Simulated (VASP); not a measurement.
# PtSe2 in VASP: single point with PBE+D3(BJ)

Aim: the single point of PtSe2 with PBE+D3(BJ).

All numbers are computed with VASP 6.6.1; they aren't measurements. Logs are shortened: lines on timing, memory, paths and dates and some standing lists are left out, and cuts for length are marked.

## (1) The cell of the first run

The cell holds a slab with vacuum, 3 atoms: a = 3.771 Å, b = 3.771 Å, c = 31.121 Å, α = 90.00°, β = 90.00°, γ = 120.00°.

## (2) Single point, PBE+D3(BJ) (a layer taken out of the bulk)

INCAR

```
ALGO = Normal ; DIPOL = 0.5 0.5 0.500
EDIFF = 1E-6 ; ENCUT = 400
GGA = PE ; GGA_COMPAT = F
IDIPOL = 3 ; ISIF = 2
ISMEAR = 0 ; IVDW = 12
LASPH = T ; LCHARG = F
LDIPOL = T ; LREAL = F
LWAVE = F ; NBANDS = 18
NELM = 120 ; NELMDL = -8
PREC = Accurate ; SIGMA = 0.1
```

KPOINTS

```
k-points
0
Gamma
  6 6 1
```

POSCAR

```
PtSe2
1.0
    3.7714573929      0.0000000000      0.0000000000
   -1.8857286965      3.2661779116      0.0000000000
    0.0000000000      0.0000000000     31.1214999557
Se Pt
2 1
Direct
    0.6666666667      0.3333333333      0.4588588278
    0.3333333333      0.6666666667      0.5411411722
    0.0000000000      0.0000000000      0.5000000000
```

Potentials or basis: VASP PAW PBE potentials, release 64 (Se, Pt).

Launch:

```
> cat potpaw_PBE.64/Se/POTCAR potpaw_PBE.64/Pt/POTCAR > POTCAR
> mpirun -np 1 vasp_std > vasp.out
```

OUTCAR:

```text
EDIFF = 1E-6
   ENCUT = 400
   GGA = PE
   ISIF = 2
   ISMEAR = 0
   IVDW = 12
   LASPH = T
   LREAL = F
   NELM = 120
   NELMDL = -8
   PREC = Accurate
 IVDW          = 12

 ion  position               nearest neighbor table
   1  0.667  0.333  0.459-   3 2.53   3 2.53   3 2.53
   2  0.333  0.667  0.541-   3 2.53   3 2.53   3 2.53
   3  0.000  0.000  0.500-   1 2.53   2 2.53   1 2.53   2 2.53   1 2.53   2 2.53

  LATTYP: Found a hexagonal cell.
 ALAT       =     3.7714573929
 C/A-ratio  =     8.2518498059

  Lattice vectors:

 A1 = (   3.7714573929,   0.0000000000,   0.0000000000)
 A2 = (  -1.8857286965,   3.2661779116,   0.0000000000)
 A3 = (   0.0000000000,   0.0000000000,  31.1214999557)

Analysis of symmetry for initial positions (statically):
=====================================================================
 Subroutine PRICEL returns:
 Original cell was already a primitive cell.

 Routine SETGRP: Setting up the symmetry group for a
 hexagonal supercell.

 Subroutine GETGRP returns: Found 12 space group operations
 (whereof 12 operations were pure point group operations)
 out of a pool of 24 trial point group operations.

The static configuration has the point symmetry D_3d.

Analysis of symmetry for dynamics (positions and initial velocities):
=====================================================================
 Subroutine PRICEL returns:
 Original cell was already a primitive cell.

 Routine SETGRP: Setting up the symmetry group for a
 hexagonal supercell.

 Subroutine GETGRP returns: Found 12 space group operations
 (whereof 12 operations were pure point group operations)
 out of a pool of 24 trial point group operations.

The dynamic configuration has the point symmetry D_3d.

 Subroutine INISYM returns: Found 12 space group operations
 (whereof 12 operations are pure point group operations),
 and found     1 'primitive' translations

----------------------------------------------------------------------------------------

                                     Primitive cell

  volume of cell :     383.3624

  direct lattice vectors                    reciprocal lattice vectors
     3.771457393  0.000000000  0.000000000     0.265149489  0.153084129  0.000000000
    -1.885728696  3.266177912  0.000000000     0.000000000  0.306168258  0.000000000
     0.000000000  0.000000000 31.121499956     0.000000000  0.000000000  0.032132127

  length of vectors
     3.771457393  3.771457393 31.121499956     0.306168258  0.306168258  0.032132127
[... 71 lines left out ...]
   ISIF   =      2    stress and relaxation
   ISYM   =      2    0-nonsym 1-usesym 2-fastsym
   POTIM  = 0.5000    time-step for ionic-motion
   TEBEG  =    0.0;   TEEND  =   0.0 temperature during run
   PSTRESS=    0.0 pullay stress
   NELECT =      22.0000    total number of electrons
   NUPDOWN=      -1.0000    fix difference up-down
   EMIN   =  10.00;   EMAX   =-10.00  energy-range for DOS
   EFERMI =   0.00;   METHOD = LEGACY
   ISMEAR =     0;   SIGMA  =   0.10  broadening in eV -4-tet -1-fermi 0-gaus
   EFERMI_NEDOS =   21; number of points for ismear=-14 and -15
   IALGO  =     38    algorithm
   IMIX   =      4    mixing-type and parameters
     AMIX     =   0.40;   BMIX     =  1.00
     AMIX_MAG =   1.60;   BMIX_MAG =  1.00
  volume/ion in A,a.u.               =     127.79       862.35
  Fermi-wavevector in a.u.,A,eV,Ry     =   0.631460  1.193286  5.425211  0.398742
  Thomas-Fermi vector in A             =   1.694442
   LORBIT       =      0    0 simple, 1 ext, 2 COOP (PROOUT), +10 PAW based schemes
   GGA     = PE    functional components
   LHFCALC =     F    Hartree Fock is set to
   AEXX    =    0.0000 exact exchange contribution
   IVDW    =    12    specifies the selected vdW correction
   LEPSILON=     F    determine dielectric tensor
   LRPA    =     F    only Hartree local field effects (RPA)
 non-spin polarized calculation
 Gauss-broadening in eV      SIGMA  =   0.10
  energy-cutoff  :      400.00
  volume of cell :      383.36
 maximum number of plane-waves:      7014
 NGX is ok and might be reduce to    28

 number of electron      22.0000002 magnetization

 dipolmoment           0.000000      0.000000     -0.000000 electrons x Angstroem

 Free energy of the ion-electron system (eV)
  ---------------------------------------------------
  ext. energy  EPLUGINS =         0.00000000
  ---------------------------------------------------
  free energy    TOTEN  =       -14.29115380 eV

  energy without entropy =      -14.29115380  energy(sigma->0) =      -14.29115380

 E-fermi :  -3.4754     XC(G=0):  -2.1415

 val. band max:       -3.9619850121   @ k =   0.1667   0.1667   0.0000
 cond. band min:      -2.3228590143   @ k =   0.1667  -0.0000   0.0000
 fundamental gap:      1.6391259979
 Fermi energy:        -3.4753940769

 k-point     1 :       0.0000    0.0000    0.0000
  band No.  band energies     occupation
      1     -17.9246      2.00000
      2     -16.0709      2.00000
      3      -9.0732      2.00000
      4      -9.0732      2.00000
      5      -8.8983      2.00000
      6      -6.7746      2.00000
[... 124 lines left out ...]
      5      -8.7591      2.00000
      6      -7.3450      2.00000
[... 10 lines left out ...]
     17       4.7708      0.00000
     18       4.8041      0.00000

------------------------ aborting loop because EDIFF is reached ----------------------------------------

 vacuum level on the upper side and lower side of the slab       (xc-potential included)        -0.016        -0.016

 Edisp (eV)   -0.87049

 E8    (eV) :    -0.4001

  FORCE on cell =-STRESS in cart. coord.  units (eV):
  Direction    XX          YY          ZZ          XY          YZ          ZX
  --------------------------------------------------------------------------------------
  -------------------------------------------------------------------------------------
  Total      -1.01214    -1.01214     0.18032     0.00000    -0.00000     0.00000
  in kB      -4.23001    -4.23001     0.75360     0.00000    -0.00000     0.00000
  external pressure =       -2.57 kB  Pullay stress =        0.00 kB

 VOLUME and BASIS-vectors are now :
 -----------------------------------------------------------------------------
  energy-cutoff  :      400.00
  volume of cell :      383.36
      direct lattice vectors                 reciprocal lattice vectors
     3.771457393  0.000000000  0.000000000     0.265149489  0.153084129  0.000000000
    -1.885728696  3.266177912  0.000000000     0.000000000  0.306168258  0.000000000
     0.000000000  0.000000000 31.121499956     0.000000000  0.000000000  0.032132127

 POSITION                                       TOTAL-FORCE (eV/Angst)
 -----------------------------------------------------------------------------------
      1.88573      1.08873     14.28037         0.000000      0.000000     -0.081637
     -0.00000      2.17745     16.84112        -0.000000      0.000000      0.081637
      0.00000      0.00000     15.56075        -0.000000      0.000000     -0.000000
 -----------------------------------------------------------------------------------
    total drift:                               -0.000000      0.000000     -0.000000

  FREE ENERGIE OF THE ION-ELECTRON SYSTEM (eV)
  ---------------------------------------------------
  free  energy   TOTEN  =       -15.1616456654 eV

  energy  without entropy=      -15.1616456654  energy(sigma->0) =      -15.16164567

 vacuum level on the upper side and lower side of the slab         1.754         1.754
```

Run time: 2.7 min. Hardware: 1 thread of Intel Xeon 8481C, shared host; peak memory 0.42 GiB.

Results:

- Free energy: -15.1616 eV
- Largest force: 0.082 eV/Å
- Band gap on the k mesh: 1.64 eV (least direct gap 1.75 eV)
- Dispersion energy per atom: -0.290 eV

Forces in eV/Å, atoms in the order of the input:
```
Se   0.000  0.000 -0.082
Se   0.000  0.000  0.082
Pt   0.000  0.000  0.000
```

Caveat: the cell differs from its parent crystal (a layer taken out of the bulk); spin-orbit coupling is left out, which moves the levels of the heavy elements.
